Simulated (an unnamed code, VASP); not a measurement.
MnBr2: VASP beside the unnamed code

The input INCAR:

```
SYSTEM = MnBr2
  PREC = Accurate
  ENCUT = 680
  EDIFF = 1E-6
  ISMEAR = -1
  SIGMA = 0.03
  LREAL = .False.
  LASPH = .True.
  NELM = 200
  ALGO = Normal
  ISIF = 2
  LWAVE = .False.
  LCHARG = .False.
  ISPIN = 2
  MAGMOM = 4 0 0
  LORBIT = 11
  LMAXMIX = 4
  NBANDS = 26
  GGA_COMPAT = .False.
```

KPOINTS

```
Automatic mesh
0
Gamma
  7 7 4
  0 0 0
```

File POSCAR:

```
MnBr2
1.0
    3.8200000000      0.0000000000      0.0000000000
   -1.9100000000      3.3082170425      0.0000000000
    0.0000000000      0.0000000000      6.1900000000
Mn Br
1 2
Direct
    0.0000000000      0.0000000000      0.0000000000
    0.3333333333      0.6666666667      0.2500000000
    0.6666666667      0.3333333333      0.7500000000
```

Input for the unnamed code:

```yaml
crystal:
  lattice:
    - [3.82, 0.0, 0.0]
    - [-1.91, 3.3082170425, 0.0]
    - [0.0, 0.0, 6.19]
  atoms:
    - { symbol: Mn, position: [0.0, 0.0, 0.0], spin: 4.0 }
    - { symbol: Br, position: [0.3333333333, 0.6666666667, 0.25] }
    - { symbol: Br, position: [0.6666666667, 0.3333333333, 0.75] }
magnetization:
  spin_polarized: true
kpoints:
  mp_grid: { grid: [7, 7, 4] }
scf:
  occupations: { method: fermi_dirac, width: 0.03 }
  lower_state_search: "off"
hamiltonian:
  xc: lda
  pseudopotentials: { kind: paw }
output:
  forces: true
  stress: true
  eigenvalues: true
```

Alike in both runs: task single point; functional LDA; k mesh 7 × 7 × 4; occupations fermi-dirac, width 0.03 eV; collinear spin.

```csv
,VASP,unnamed code
version,VASP 6.6.1,unnamed code
potentials or method,"VASP PAW LDA potentials, release 64 (Mn_sv, Br)","PAW with the unnamed code's default frozen-core files, scalar-relativistic"
plane-wave cutoff (eV),680,420
valence electrons in the cell,29,29
```

|  | VASP | unnamed code | unnamed code less VASP |
| --- | --- | --- | --- |
| gap on the k mesh at the Fermi level (eV) | 1.01 | 1.11 | +0.101 |
| pressure (GPa) | -3.7 | -3.5 | +0.15 |
| traceless stress, the component that is largest in VASP (GPa) | -0.15 | -0.16 | -0.019 |
| rms of the force components (eV/Å) | 0.262 | 0.257 | -0.0041 |
| net moment per atom (μB) | 1.67 | 1.67 | 0.000 |
| size of the moment on the site where the two differ most (μB) | 4.18 | 4.38 | +0.203 |

LDA's correlation is that of Perdew and Zunger in VASP and of Perdew and Wang (1992) in the unnamed code. Site moments also hang on the region over which each program counts them. Atom by atom the forces differ by 0.004 eV/Å (rms over components).

Run times:

- unnamed code: 5 s of wall time on 2 threads of an Arm Neoverse V1, started by `dft run input.yaml --threads 2 --pin off --max-ram 4096MiB --backend cpu --events-out ev --progress --plain --runs-dir out`.

Each time is that of a single run on a shared host, so it is rough. A time includes anything else that the run computed. The unnamed code was a development build.
